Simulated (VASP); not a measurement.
# Au (Fm-3m) in VASP: single point with PBEsol

Aim: the single point of Au with PBEsol.

All numbers are computed with VASP 6.6.1; they aren't measurements. Logs are shortened: lines on timing, memory, paths and dates and some standing lists are left out, and cuts for length are marked.

### Step 1. The cell of the first run

Symmetry: Fm-3m, No. 225, cubic system. The conventional cell has a = 4.084 Å, b = 4.084 Å, c = 4.084 Å, α = 90.00°, β = 90.00°, γ = 90.00°. Within 3.8 Å of Au (site symmetry m-3m) lie 12 Au at 2.89 Å.

### Step 2. Single point, PBEsol

INCAR reads:

```
SYSTEM = Au
PREC     = Accurate       ! precision mode
ENCUT    = 500            ! plane-wave cutoff, eV
EDIFF    = 1E-6           ! SCF threshold, eV
ISMEAR   = 0              ! smearing method
SIGMA    = 0.1            ! smearing width, eV
LREAL    = .False.        ! projectors in reciprocal space
LASPH    = .True.         ! aspherical terms in the spheres
NELM     = 120            ! most SCF steps
ALGO     = Normal         ! electronic algorithm
ISIF     = 2              ! what is computed and relaxed
LWAVE    = .False.        ! write WAVECAR
LCHARG   = .False.        ! write CHGCAR
GGA      = PS             ! functional
NBANDS   = 12             ! bands
GGA_COMPAT= .False.
```

KPOINTS reads:

```
regular mesh
0
Gamma
  18 18 18
  0 0 0
```

POSCAR reads:

```
Au
1.0
    0.0000000000      2.0418182665      2.0418182665
    2.0418182665      0.0000000000      2.0418182665
    2.0418182665      2.0418182665      0.0000000000
Au
1
Direct
    0.0000000000      0.0000000000      0.0000000000
```

Potentials or basis: VASP PAW PBE potentials, release 64 (Au).

Launch:

```sh
$ cat potpaw_PBE.64/Au/POTCAR > POTCAR
$ mpirun -np 1 vasp_std > vasp.out
```

OUTCAR:

```text
SYSTEM = Au
   PREC = Accurate
   ENCUT = 500
   EDIFF = 1E-6
   ISMEAR = 0
   LREAL = .False.
   LASPH = .True.
   NELM = 120
   ISIF = 2
   GGA = PS

 ion  position               nearest neighbor table
   1  0.000  0.000  0.000-

  LATTYP: Found a face centered cubic cell.
 ALAT       =     4.0836365330

  Lattice vectors:

 A1 = (   0.0000000000,   2.0418182665,   2.0418182665)
 A2 = (   2.0418182665,   0.0000000000,   2.0418182665)
 A3 = (   2.0418182665,   2.0418182665,   0.0000000000)

Analysis of symmetry for initial positions (statically):
=====================================================================
 Subroutine PRICEL returns:
 Original cell was already a primitive cell.

 Routine SETGRP: Setting up the symmetry group for a
 face centered cubic supercell.

 Subroutine GETGRP returns: Found 48 space group operations
 (whereof 48 operations were pure point group operations)
 out of a pool of 48 trial point group operations.

The static configuration has the point symmetry O_h .

Analysis of symmetry for dynamics (positions and initial velocities):
=====================================================================
 Subroutine PRICEL returns:
 Original cell was already a primitive cell.

 Routine SETGRP: Setting up the symmetry group for a
 face centered cubic supercell.

 Subroutine GETGRP returns: Found 48 space group operations
 (whereof 48 operations were pure point group operations)
 out of a pool of 48 trial point group operations.

The dynamic configuration has the point symmetry O_h .

 Subroutine INISYM returns: Found 48 space group operations
 (whereof 48 operations are pure point group operations),
 and found     1 'primitive' translations

----------------------------------------------------------------------------------------

                                     Primitive cell

  volume of cell :      17.0248

  direct lattice vectors                    reciprocal lattice vectors
     0.000000000  2.041818266  2.041818266    -0.244879776  0.244879776  0.244879776
     2.041818266  0.000000000  2.041818266     0.244879776 -0.244879776  0.244879776
     2.041818266  2.041818266  0.000000000     0.244879776  0.244879776 -0.244879776

  length of vectors
     2.887567084  2.887567084  2.887567084     0.424144214  0.424144214  0.424144214

  position of ions in fractional coordinates (direct lattice)
     0.000000000  0.000000000  0.000000000

  ion indices of the primitive-cell ions
   primitive index   ion index
                 1           1

----------------------------------------------------------------------------------------

 KPOINTS: regular mesh

Automatic generation of k-mesh.
 Grid dimensions read from file:
 generate k-points for:   18   18   18

 Generating k-lattice:

  Cartesian coordinates                     Fractional coordinates (reciprocal lattice)
    -0.013604432  0.013604432  0.013604432     0.055555556  0.000000000  0.000000000
     0.013604432 -0.013604432  0.013604432     0.000000000  0.055555556  0.000000000
     0.013604432  0.013604432 -0.013604432     0.000000000  0.000000000  0.055555556

  Length of vectors
     0.023563567  0.023563567  0.023563567

  Shift w.r.t. Gamma in fractional coordinates (k-lattice)
     0.000000000  0.000000000  0.000000000

 Subroutine IBZKPT returns following result:
 ===========================================

 Found    195 irreducible k-points:

 Following reciprocal coordinates:
            Coordinates               Weight
  0.000000  0.000000  0.000000      1.000000
  0.055556  0.000000  0.000000      8.000000
  0.111111  0.000000  0.000000      8.000000
  0.166667  0.000000  0.000000      8.000000
  0.222222  0.000000  0.000000      8.000000
  0.277778  0.000000  0.000000      8.000000
[... 16 lines left out ...]
 -0.277778  0.055556  0.000000     24.000000
 -0.222222  0.055556  0.000000     24.000000
 [... further k-points ...]
   k-points           NKPTS =    195   k-points in BZ     NKDIM =    195   number of bands    NBANDS=     12
   number of dos      NEDOS =    301   number of ions     NIONS =      1
   total plane-waves  NPLWV =  13824
   dimension x,y,z NGX =    24 NGY =   24 NGZ =   24
   dimension x,y,z NGXF=    48 NGYF=   48 NGZF=   48
   ions per type =               1
   NGX,Y,Z   is equivalent  to a cutoff of  13.82, 13.82, 13.82 a.u.
   NGXF,Y,Z  is equivalent  to a cutoff of  27.64, 27.64, 27.64 a.u.
 SYSTEM =  Au
   PREC   = accura    normal or accurate (medium, high low for compatibility)
   ISTART =      0    job   : 0-new  1-cont  2-samecut
   ICHARG =      2    charge: 1-file 2-atom 10-const
   ISPIN  =      1    spin polarized calculation?
   LNONCOLLINEAR =      F non collinear calculations
   LSORBIT =      F    spin-orbit coupling
   LASPH  =      T    aspherical Exc in radial PAW
   ENCUT  =  500.0 eV  36.75 Ry    6.06 a.u.   5.26  5.26  5.26*2*pi/ulx,y,z
   NELM   =    120;   NELMIN=  2; NELMDL= -5     # of ELM steps
   EDIFF  = 0.1E-05   stopping-criterion for ELM
   LREAL  =      F    real-space projection
   EDIFFG = 0.1E-04   stopping-criterion for IOM
   NSW    =      0    number of steps for IOM
   IBRION =     -1    ionic relax: 0-MD 1-quasi-New 2-CG
   NFREE  =      0    steps in history (QN), initial steepest desc. (CG)
   ISIF   =      2    stress and relaxation
   ISYM   =      2    0-nonsym 1-usesym 2-fastsym
   POTIM  = 0.5000    time-step for ionic-motion
   TEBEG  =    0.0;   TEEND  =   0.0 temperature during run
   PSTRESS=    0.0 pullay stress
   NELECT =      11.0000    total number of electrons
   NUPDOWN=      -1.0000    fix difference up-down
   EMIN   =  10.00;   EMAX   =-10.00  energy-range for DOS
   EFERMI =   0.00;   METHOD = LEGACY
   ISMEAR =     0;   SIGMA  =   0.10  broadening in eV -4-tet -1-fermi 0-gaus
   EFERMI_NEDOS =   21; number of points for ismear=-14 and -15
   IALGO  =     38    algorithm
   IMIX   =      4    mixing-type and parameters
     AMIX     =   0.40;   BMIX     =  1.00
     AMIX_MAG =   1.60;   BMIX_MAG =  1.00
  volume/ion in A,a.u.               =      17.02       114.89
  Fermi-wavevector in a.u.,A,eV,Ry     =   1.415290  2.674510 27.253076  2.003045
  Thomas-Fermi vector in A             =   2.536743
   LORBIT       =      0    0 simple, 1 ext, 2 COOP (PROOUT), +10 PAW based schemes
   GGA     = PS    functional components
   LHFCALC =     F    Hartree Fock is set to
   AEXX    =    0.0000 exact exchange contribution
   IVDW    =     0    specifies the selected vdW correction
   LEPSILON=     F    determine dielectric tensor
   LRPA    =     F    only Hartree local field effects (RPA)
 non-spin polarized calculation
 Gauss-broadening in eV      SIGMA  =   0.10
  energy-cutoff  :      500.00
  volume of cell :       17.02
 maximum number of plane-waves:       444
 NGX is ok and might be reduce to    24

 number of electron      11.0000000 magnetization

 Free energy of the ion-electron system (eV)
  ---------------------------------------------------
  ext. energy  EPLUGINS =         0.00000000
  ---------------------------------------------------
  free energy    TOTEN  =        -3.92509403 eV

  energy without entropy =       -3.92367236  energy(sigma->0) =       -3.92438319

 E-fermi :   9.2648     XC(G=0): -12.8904

 val. band max:        9.2625442341   @ k =   0.5000   0.1667   0.0556
 cond. band min:       9.2696657678   @ k =   0.5000   0.2778   0.1111
 fundamental gap:      0.0071215338
 Fermi energy:         9.2647796321

 k-point     1 :       0.0000    0.0000    0.0000
  band No.  band energies     occupation
      1      -0.6365      2.00000
      2       4.6123      2.00000
      3       4.6123      2.00000
      4       4.6123      2.00000
      5       6.1451      2.00000
      6       6.1451      2.00000
      7      23.7934      0.00000
      8      27.7936      0.00000
      9      27.7936      0.00000
     10      27.7936      0.00000
     11      32.6631      0.00000
     12      37.3382      0.00000

 k-point     2 :       0.0556    0.0000    0.0000
  band No.  band energies     occupation
      1      -0.5284      2.00000
      2       4.5760      2.00000
      3       4.6499      2.00000
      4       4.6499      2.00000
      5       6.1276      2.00000
      6       6.1276      2.00000
      7      23.9229      0.00000
      8      27.0759      0.00000
      9      27.9229      0.00000
     10      27.9229      0.00000
     11      33.2806      0.00000
     12      35.9921      0.00000

 k-point     3 :       0.1111    0.0000    0.0000
  band No.  band energies     occupation
      1      -0.2127      2.00000
      2       4.4839      2.00000
      3       4.7483      2.00000
      4       4.7483      2.00000
      5       6.0919      2.00000
      6       6.0919      2.00000
      7      24.2168      0.00000
      8      25.5959      0.00000
      9      28.2885      0.00000
     10      28.2885      0.00000
     11      33.0590      0.00000
     12      35.3573      0.00000
[... 286 lines left out ...]
 k-point    23 :      -0.2778    0.0556    0.0000
  band No.  band energies     occupation
      1       1.6719      2.00000
      2       4.6372      2.00000
      3       4.8660      2.00000
      4       4.8842      2.00000
      5       6.3308      2.00000
      6       6.8638      2.00000
      7      18.6589      0.00000
      8      24.4885      0.00000
      9      27.2060      0.00000
     10      29.8288      0.00000
     11      30.8640      0.00000
     12      32.3594      0.00000

 k-point    24 :      -0.2222    0.0556    0.0000
  band No.  band energies     occupation
      1       1.1675      2.00000
      2       4.3344      2.00000
      3       4.9189      2.00000
      4       4.9581      2.00000
      5       6.0469      2.00000
      6       6.5317      2.00000
      7      20.8485      0.00000
      8      24.8812      0.00000
      9      27.8125      0.00000
     10      30.0850      0.00000
     11      30.6929      0.00000
     12      32.1334      0.00000

 [... further k-points ...]
[... 5 lines left out ...]
  --------------------------------------------------------------------------------------
  -------------------------------------------------------------------------------------
  Total       -0.0292894     -0.0292894     -0.0292894     -0.0000000     -0.0000000     -0.0000000
  in kB       -2.7563829     -2.7563829     -2.7563829     -0.0000000     -0.0000000     -0.0000000
  external PRESSURE =      -2.7563829 kB  Pullay stress =       0.0000000 kB

 VOLUME and BASIS-vectors are now :
 -----------------------------------------------------------------------------
  energy-cutoff  :      500.00
  volume of cell :       17.02
      direct lattice vectors                 reciprocal lattice vectors
     0.000000000  2.041818266  2.041818266    -0.244879776  0.244879776  0.244879776
     2.041818266  0.000000000  2.041818266     0.244879776 -0.244879776  0.244879776
     2.041818266  2.041818266  0.000000000     0.244879776  0.244879776 -0.244879776

 POSITION                                       TOTAL-FORCE (eV/Angst)
 -----------------------------------------------------------------------------------
      0.00000      0.00000      0.00000         0.000000     -0.000000      0.000000
 -----------------------------------------------------------------------------------
    total drift:                               -0.000000      0.000000      0.000000

  FREE ENERGIE OF THE ION-ELECTRON SYSTEM (eV)
  ---------------------------------------------------
  free  energy   TOTEN  =        -3.9250940288 eV

  energy  without entropy=       -3.9236723609  energy(sigma->0) =       -3.92438319
```

It used 20 s of CPU time on 1 thread of Intel Xeon 8481C, with other jobs on the host.

What came out:

```yaml
Free_energy: -3.9251 eV
Pressure: -0.3 GPa
Band_gap_on_the_k_mesh: zero (an odd number of electrons rules out a gap without spin polarisation)
```

Levels at points of the mesh, in eV from the Fermi level:
| k point | band 4 | band 5 | band 6 | band 7 | band 8 | band 9 |
| --- | --- | --- | --- | --- | --- | --- |
| (0.00, 0.00, 0.00) | -4.65 | -3.12 | -3.12 | 14.53 | 18.53 | 18.53 |
| (0.50, 0.00, 0.00) | -1.91 | -1.91 | -1.00 | 3.09 | 13.97 | 17.13 |
| (0.50, 0.50, 0.00) | -1.59 | -1.59 | 0.98 | 5.78 | 9.99 | 9.99 |

Caveat: the PAW data sets were made with another functional, which shifts forces and pressure a little; spin-orbit coupling is left out, which moves the levels of the heavy elements.
